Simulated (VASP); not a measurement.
# Br (Fd-3m) in VASP: further runs

Runs on Br. Level: PBE. Tasks: single point.

All numbers are computed with VASP 6.6.1; they aren't measurements. Logs are shortened: lines on timing, memory, paths and dates and some standing lists are left out, and cuts for length are marked.

## Step 1: The cell of the first run

It takes space group Fd-3m (No. 227, cubic). The conventional cell has a = 6.602 Å, b = 6.602 Å, c = 6.602 Å, α = 90.00°, β = 90.00°, γ = 90.00°. Br (site symmetry -43m) has 4 Br at 2.86 Å within 3.8 Å.

## Step 2: Single point, PBE

The input, INCAR:

```
PREC = Accurate
ENCUT = 500
EDIFF = 1E-6
ISMEAR = -1
SIGMA = 0.08
LREAL = F
LASPH = T
NELM = 120
ALGO = Normal
ISIF = 2
LWAVE = F
LCHARG = T
GGA = PE
LELF = T
LVHAR = T
NBANDS = 14
GGA_COMPAT = F
```

The input, KPOINTS:

```
regular mesh
0
Gamma
  11 11 11
```

The input, POSCAR:

```
Br
1.0
    0.0000000000      3.3010349916      3.3010349916
    3.3010349916      0.0000000000      3.3010349916
    3.3010349916      3.3010349916      0.0000000000
Br
2
Direct
   -0.1250000000     -0.1250000000     -0.1250000000
    0.1250000000      0.1250000000      0.1250000000
```

Potentials or basis: VASP PAW PBE potentials, release 64 (Br).

Started as:

```
> cat potpaw_PBE.64/Br/POTCAR > POTCAR
> mpirun -np 1 vasp_std > vasp.out
```

OUTCAR:

```text
PREC = Accurate
   ENCUT = 500
   EDIFF = 1E-6
   ISMEAR = -1
   LREAL = F
   LASPH = T
   NELM = 120
   ISIF = 2
   GGA = PE

 ion  position               nearest neighbor table
   1  0.875  0.875  0.875-
   2  0.125  0.125  0.125-

  LATTYP: Found a face centered cubic cell.
 ALAT       =     6.6020699832

  Lattice vectors:

 A1 = (   0.0000000000,   3.3010349916,   3.3010349916)
 A2 = (   3.3010349916,   0.0000000000,   3.3010349916)
 A3 = (   3.3010349916,   3.3010349916,   0.0000000000)

Analysis of symmetry for initial positions (statically):
=====================================================================
 Subroutine PRICEL returns:
 Original cell was already a primitive cell.

 Routine SETGRP: Setting up the symmetry group for a
 face centered cubic supercell.

 Subroutine GETGRP returns: Found 48 space group operations
 (whereof 12 operations were pure point group operations)
 out of a pool of 48 trial point group operations.

The static configuration has the point symmetry D_3d.
 The point group associated with its full space group is O_h .

Analysis of symmetry for dynamics (positions and initial velocities):
=====================================================================
 Subroutine PRICEL returns:
 Original cell was already a primitive cell.

 Routine SETGRP: Setting up the symmetry group for a
 face centered cubic supercell.

 Subroutine GETGRP returns: Found 48 space group operations
 (whereof 12 operations were pure point group operations)
 out of a pool of 48 trial point group operations.

The dynamic configuration has the point symmetry D_3d.
 The point group associated with its full space group is O_h .

 Subroutine INISYM returns: Found 48 space group operations
 (whereof 12 operations are pure point group operations),
 and found     1 'primitive' translations

----------------------------------------------------------------------------------------

                                     Primitive cell

  volume of cell :      71.9416

  direct lattice vectors                    reciprocal lattice vectors
     0.000000000  3.301034992  3.301034992    -0.151467646  0.151467646  0.151467646
     3.301034992  0.000000000  3.301034992     0.151467646 -0.151467646  0.151467646
     3.301034992  3.301034992  0.000000000     0.151467646  0.151467646 -0.151467646

  length of vectors
     4.668368455  4.668368455  4.668368455     0.262349659  0.262349659  0.262349659

  position of ions in fractional coordinates (direct lattice)
     0.875000000  0.875000000  0.875000000
     0.125000000  0.125000000  0.125000000

  ion indices of the primitive-cell ions
   primitive index   ion index
                 1           1
                 2           2

----------------------------------------------------------------------------------------

 KPOINTS: regular mesh

Automatic generation of k-mesh.
 Grid dimensions read from file:
 generate k-points for:   11   11   11

 Generating k-lattice:

  Cartesian coordinates                     Fractional coordinates (reciprocal lattice)
    -0.013769786  0.013769786  0.013769786     0.090909091  0.000000000  0.000000000
     0.013769786 -0.013769786  0.013769786     0.000000000  0.090909091  0.000000000
     0.013769786  0.013769786 -0.013769786     0.000000000  0.000000000  0.090909091

  Length of vectors
     0.023849969  0.023849969  0.023849969

  Shift w.r.t. Gamma in fractional coordinates (k-lattice)
     0.000000000  0.000000000  0.000000000

 Subroutine IBZKPT returns following result:
 ===========================================

 Found     56 irreducible k-points:

 Following reciprocal coordinates:
            Coordinates               Weight
  0.000000  0.000000  0.000000      1.000000
  0.090909  0.000000  0.000000      8.000000
  0.181818  0.000000  0.000000      8.000000
  0.272727  0.000000  0.000000      8.000000
  0.363636  0.000000  0.000000      8.000000
  0.454545  0.000000  0.000000      8.000000
[... 16 lines left out ...]
 -0.272727  0.181818  0.000000     24.000000
 -0.181818  0.181818  0.000000     12.000000
 [... further k-points ...]
   k-points           NKPTS =     56   k-points in BZ     NKDIM =     56   number of bands    NBANDS=     14
   number of dos      NEDOS =    301   number of ions     NIONS =      2
   total plane-waves  NPLWV =  46656
   dimension x,y,z NGX =    36 NGY =   36 NGZ =   36
   dimension x,y,z NGXF=    72 NGYF=   72 NGZF=   72
   ions per type =               2
   NGX,Y,Z   is equivalent  to a cutoff of  12.82, 12.82, 12.82 a.u.
   NGXF,Y,Z  is equivalent  to a cutoff of  25.64, 25.64, 25.64 a.u.
 SYSTEM =  unknown system
   PREC   = accura    normal or accurate (medium, high low for compatibility)
   ISTART =      0    job   : 0-new  1-cont  2-samecut
   ICHARG =      2    charge: 1-file 2-atom 10-const
   ISPIN  =      1    spin polarized calculation?
   LNONCOLLINEAR =      F non collinear calculations
   LSORBIT =      F    spin-orbit coupling
   LASPH  =      T    aspherical Exc in radial PAW
   ENCUT  =  500.0 eV  36.75 Ry    6.06 a.u.   8.51  8.51  8.51*2*pi/ulx,y,z
   NELM   =    120;   NELMIN=  2; NELMDL= -5     # of ELM steps
   EDIFF  = 0.1E-05   stopping-criterion for ELM
   LREAL  =      F    real-space projection
   EDIFFG = 0.1E-04   stopping-criterion for IOM
   NSW    =      0    number of steps for IOM
   IBRION =     -1    ionic relax: 0-MD 1-quasi-New 2-CG
   NFREE  =      0    steps in history (QN), initial steepest desc. (CG)
   ISIF   =      2    stress and relaxation
   ISYM   =      2    0-nonsym 1-usesym 2-fastsym
   POTIM  = 0.5000    time-step for ionic-motion
   TEBEG  =    0.0;   TEEND  =   0.0 temperature during run
   PSTRESS=    0.0 pullay stress
   NELECT =      14.0000    total number of electrons
   NUPDOWN=      -1.0000    fix difference up-down
   EMIN   =  10.00;   EMAX   =-10.00  energy-range for DOS
   EFERMI =   0.00;   METHOD = LEGACY
   ISMEAR =    -1;   SIGMA  =   0.08  broadening in eV -4-tet -1-fermi 0-gaus
   EFERMI_NEDOS =   21; number of points for ismear=-14 and -15
   IALGO  =     38    algorithm
   IMIX   =      4    mixing-type and parameters
     AMIX     =   0.40;   BMIX     =  1.00
     AMIX_MAG =   1.60;   BMIX_MAG =  1.00
  volume/ion in A,a.u.               =      35.97       242.74
  Fermi-wavevector in a.u.,A,eV,Ry     =   0.948689  1.792763 12.245401  0.900012
  Thomas-Fermi vector in A             =   2.076902
   LORBIT       =      0    0 simple, 1 ext, 2 COOP (PROOUT), +10 PAW based schemes
   GGA     = PE    functional components
   LHFCALC =     F    Hartree Fock is set to
   AEXX    =    0.0000 exact exchange contribution
   IVDW    =     0    specifies the selected vdW correction
   LEPSILON=     F    determine dielectric tensor
   LRPA    =     F    only Hartree local field effects (RPA)
 non-spin polarized calculation
  energy-cutoff  :      500.00
  volume of cell :       71.94
 maximum number of plane-waves:      1851
 NGX is ok and might be reduce to    36

 number of electron      13.9999995 magnetization

 Free energy of the ion-electron system (eV)
  ---------------------------------------------------
  ext. energy  EPLUGINS =         0.00000000
  ---------------------------------------------------
  free energy    TOTEN  =        -1.89481317 eV

  energy without entropy =       -1.81636169  energy(sigma->0) =       -1.85558743

 E-fermi :   0.1509     XC(G=0):  -7.4692

 val. band max:        0.1437193501   @ k =   0.4545   0.1818   0.0909
 cond. band min:       0.1602008712   @ k =  -0.2727   0.3636   0.0909
 fundamental gap:      0.0164815210
 Fermi energy:         0.1509135648

 k-point     1 :       0.0000    0.0000    0.0000
  band No.  band energies     occupation
      1     -15.8576      2.00000
      2     -12.9324      2.00000
      3      -3.2781      2.00000
      4      -3.2781      2.00000
      5      -3.2781      2.00000
      6      -1.0504      2.00000
      7      -1.0504      2.00000
      8      -1.0504      2.00000
      9       5.1436      0.00000
     10       8.8636      0.00000
     11       8.8636      0.00000
     12      10.5643      0.00000
     13      10.5643      0.00000
     14      10.5643      0.00000

 k-point     2 :       0.0909    0.0000    0.0000
  band No.  band energies     occupation
      1     -15.8218      2.00000
      2     -12.9914      2.00000
      3      -3.3285      2.00000
      4      -3.3285      2.00000
      5      -3.3165      2.00000
      6      -0.9966      2.00000
      7      -0.9790      2.00000
      8      -0.9790      2.00000
      9       5.3442      0.00000
     10       8.6776      0.00000
     11       8.6776      0.00000
     12      10.3877      0.00000
     13      10.9653      0.00000
     14      10.9653      0.00000

 k-point     3 :       0.1818    0.0000    0.0000
  band No.  band energies     occupation
      1     -15.7187      2.00000
      2     -13.1559      2.00000
      3      -3.4507      2.00000
      4      -3.4507      2.00000
      5      -3.4298      2.00000
      6      -0.8170      1.99999
      7      -0.8018      1.99999
      8      -0.8018      1.99999
      9       5.8630      0.00000
     10       8.4257      0.00000
     11       8.4257      0.00000
     12      10.0710      0.00000
     13      11.8042      0.00000
     14      11.8042      0.00000

 k-point     4 :       0.2727    0.0000    0.0000
  band No.  band energies     occupation
      1     -15.5627      2.00000
      2     -13.3900      2.00000
      3      -3.5899      2.00000
      4      -3.5890      2.00000
      5      -3.5890      2.00000
      6      -0.5945      1.99982
      7      -0.5945      1.99982
      8      -0.5168      1.99953
      9       6.4849      0.00000
     10       8.3550      0.00000
     11       8.3550      0.00000
     12       9.6765      0.00000
     13      11.3024      0.00000
     14      12.1106      0.00000

 k-point     5 :       0.3636    0.0000    0.0000
  band No.  band energies     occupation
      1     -15.3862      2.00000
      2     -13.6361      2.00000
      3      -3.7395      2.00000
      4      -3.7007      2.00000
      5      -3.7007      2.00000
      6      -0.4230      1.99847
      7      -0.4230      1.99847
      8      -0.1825      1.96948
      9       7.0025      0.00000
     10       8.5039      0.00000
     11       8.5039      0.00000
[... 276 lines left out ...]
 k-point    22 :      -0.3636    0.1818    0.0000
  band No.  band energies     occupation
      1     -15.1639      2.00000
      2     -13.9196      2.00000
      3      -4.3831      2.00000
      4      -3.8390      2.00000
      5      -3.0241      2.00000
      6      -0.7527      1.99998
      7      -0.1818      1.96923
      8       0.2921      0.29229
      9       7.0061      0.00000
     10       7.9929      0.00000
     11       8.3160      0.00000
     12       9.6532      0.00000
     13      11.8168      0.00000
     14      11.8485      0.00000

 k-point    23 :      -0.2727    0.1818    0.0000
  band No.  band energies     occupation
      1     -15.3284      2.00000
      2     -13.7112      2.00000
      3      -4.2670      2.00000
      4      -3.7087      2.00000
      5      -3.0833      2.00000
      6      -0.7922      1.99998
      7      -0.3892      1.99766
      8       0.1297      1.13177
      9       6.9813      0.00000
     10       7.9774      0.00000
     11       8.2142      0.00000
     12       9.9108      0.00000
     13      11.4936      0.00000
     14      12.0560      0.00000

 k-point    24 :      -0.1818    0.1818    0.0000
  band No.  band energies     occupation
      1     -15.5036      2.00000
      2     -13.4736      2.00000
      3      -4.0478      2.00000
      4      -3.5673      2.00000
      5      -3.1757      2.00000
      6      -0.8671      1.99999
      7      -0.6106      1.99985
      8      -0.1161      1.93137
      9       6.6850      0.00000
     10       7.8878      0.00000
     11       8.3388      0.00000
     12      10.5473      0.00000
     13      11.0784      0.00000
     14      11.9806      0.00000

 [... further k-points ...]

------------------------ aborting loop because EDIFF is reached ----------------------------------------

  FORCE on cell =-STRESS in cart. coord.  units (eV):
  Direction    XX          YY          ZZ          XY          YZ          ZX
  --------------------------------------------------------------------------------------
  -------------------------------------------------------------------------------------
  Total        1.9358760      1.9358760      1.9358760      0.0000000      0.0000000     -0.0000000
  in kB       43.1129504     43.1129504     43.1129504      0.0000000      0.0000000     -0.0000000
  external PRESSURE =      43.1129504 kB  Pullay stress =       0.0000000 kB

 VOLUME and BASIS-vectors are now :
 -----------------------------------------------------------------------------
  energy-cutoff  :      500.00
  volume of cell :       71.94
      direct lattice vectors                 reciprocal lattice vectors
     0.000000000  3.301034992  3.301034992    -0.151467646  0.151467646  0.151467646
     3.301034992  0.000000000  3.301034992     0.151467646 -0.151467646  0.151467646
     3.301034992  3.301034992  0.000000000     0.151467646  0.151467646 -0.151467646

 POSITION                                       TOTAL-FORCE (eV/Angst)
 -----------------------------------------------------------------------------------
      5.77681      5.77681      5.77681         0.000000      0.000000      0.000000
      0.82526      0.82526      0.82526        -0.000000     -0.000000     -0.000000
 -----------------------------------------------------------------------------------
    total drift:                               -0.000000      0.000000      0.000000

  FREE ENERGIE OF THE ION-ELECTRON SYSTEM (eV)
  ---------------------------------------------------
  free  energy   TOTEN  =        -1.8948131717 eV

  energy  without entropy=       -1.8163616916  energy(sigma->0) =       -1.85558743
```

Wall time 37 s (1 thread of Intel Xeon 8481C, shared host); peak memory 0.21 GiB.

Results:

- Free energy: -1.8948 eV
- Pressure: 4.3 GPa
- Band gap on the k mesh: zero (bands 7 and 8 overlap by 1.68 eV)

Caveat: the cell stands under pressure.

## Step 3: Single point, PBE

The input, INCAR:

```
SYSTEM = Br
  ALGO = Normal
  EDIFF = 1E-6
  ENCUT = 500
  GGA = PE
  GGA_COMPAT = .False.
  ISIF = 2
  ISMEAR = -1
  LASPH = .True.
  LCHARG = .False.
  LREAL = .False.
  LWAVE = .False.
  NBANDS = 14
  NELM = 120
  PREC = Accurate
  SIGMA = 0.08
```

The input, KPOINTS:

```
k-points
0
Gamma
  11 11 11
  0 0 0
```

POSCAR is that of step 2.

Potentials or basis: VASP PAW PBE potentials, release 64 (Br).

Started as:

```
> cat potpaw_PBE.64/Br/POTCAR > POTCAR
> mpirun -np 1 vasp_std > vasp.out
```

Run time: 59 s. Hardware: 1 thread of Intel Xeon (Emerald Rapids), shared host; peak memory 0.22 GiB.

Results (log left out):

| Property | Result |
| --- | --- |
| Free energy | -1.8948 eV |
| Pressure | 4.3 GPa |
| Band gap on the k mesh | zero (bands 7 and 8 overlap by 1.68 eV) |

Levels at points of the mesh, in eV from the Fermi level:
```
           k point  band 4  band 5  band 6  band 7  band 8  band 9  band 10  band 11
(0.00, 0.00, 0.00)   -3.43   -3.43   -1.20   -1.20   -1.20    4.99     8.71     8.71
```

Caveat: the cell stands under pressure.
